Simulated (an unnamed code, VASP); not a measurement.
## TiAl in VASP and in the unnamed code

```
Ti Al
1.0
     3.12624    0.00000    0.00000
     0.00000    3.12624    0.00000
     0.00000    0.00000    3.49419
Ti Al
1 1
Cartesian
  0.0000 0.0000 0.0000
  1.5631 1.5631 1.7471
```

Alike in both runs: task single point; functional LDA; k mesh 16 × 16 × 16; occupations gaussian, width 0.15 eV; no spin polarisation.

```csv
,VASP,unnamed code
version,VASP 6.6.1,unnamed code
potentials or method,"VASP PAW LDA potentials, release 64 (Ti_sv, Al), cutoff 520 eV","scalar-relativistic, plane waves, PAW"
valence electrons in the cell,15,15
```

|  | VASP | unnamed code | unnamed code less VASP |
| --- | --- | --- | --- |
| gap on the k mesh at the Fermi level (eV) | none | none | - |
| pressure (GPa) | -11.1 | -11.2 | -0.15 |
| traceless stress, the component that is largest in VASP (GPa) | 5.13 | 5.12 | -0.007 |

LDA's correlation is that of Perdew and Zunger in VASP and of Perdew and Wang (1992) in the unnamed code. A gap of «none» marks a metal or a gap that the smearing closes.

Run times:

|  | VASP | unnamed code |
| --- | --- | --- |
| wall time | not given | 4.4 s |
| run on | 1 core | 1 thread |
| processor | AMD EPYC 7R43 (Zen 3) | AMD EPYC 9R45 (Zen 5) |
| launch command | `mpirun -np 1 vasp_std > vasp.out` | `dft run input.yaml --threads 1 --pin off --max-ram 2048MiB --backend cpu --events-out ev --progress --plain --runs-dir out` |

Each run was timed once on a host shared with other jobs, which can slow it. A run may also have computed things that aren't shown. The unnamed code was a development build.
